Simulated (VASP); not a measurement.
Here is a VASP 6.6.1 calculation.

File INCAR:

```
SYSTEM = AcSb
PREC     = Accurate       ! precision mode
ENCUT    = 500            ! plane-wave cutoff, eV
EDIFF    = 1E-6           ! SCF threshold, eV
ISMEAR   = -5             ! smearing method
SIGMA    = 0.1            ! smearing width, eV
LREAL    = .FALSE.        ! projectors in reciprocal space
LASPH    = .TRUE.         ! aspherical terms in the spheres
NELM     = 200            ! most SCF steps
ALGO     = Normal         ! electronic algorithm
ISIF     = 2              ! what is computed and relaxed
LWAVE    = .FALSE.        ! write WAVECAR
LCHARG   = .TRUE.         ! write CHGCAR
GGA      = PS             ! functional
IVDW     = 13             ! dispersion correction
LELF     = .TRUE.         ! ELF
LVHAR    = .TRUE.       
NBANDS   = 15             ! bands
GGA_COMPAT= .FALSE.      
LMAXMIX  = 6              ! l up to which the mixer works
```

Contents of KPOINTS:

```
regular mesh
0
G
  6 6 6
  0 0 0
```

The input POSCAR:

```
AcSb
1.0
    0.0000000000      3.7124103025      3.7124103025
    3.7124103025      0.0000000000      3.7124103025
    3.7124103025      3.7124103025      0.0000000000
Ac Sb
1 1
Direct
    0.0000000000      0.0000000000      0.0000000000
    0.2500000000      0.2500000000      0.2500000000
```

Potentials or basis: VASP PAW PBE potentials, release 64 (Ac, Sb).

Launch:

```sh
$ cat potpaw_PBE.64/Ac/POTCAR potpaw_PBE.64/Sb/POTCAR > POTCAR
$ mpirun -np 1 vasp_std > vasp.out
```

(1) Predict the dispersion energy per atom.

(2) Predict the pressure.

(3) Predict the band gap on the k mesh.

Answers

(1) -0.320 eV.

(2) -2.6 GPa.

(3) 1.26 eV.

Caveat: the PAW data sets were made with another functional, which shifts forces and pressure a little; spin-orbit coupling is left out, which moves the levels of the heavy elements.

Run time: the PBEsol+D4 single point behind this (2 atoms in its input) took 31 s of wall time on one MPI rank of Intel Xeon Platinum 8259CL (Skylake/Cascade Lake). The host was shared with other jobs, which can slow a run.
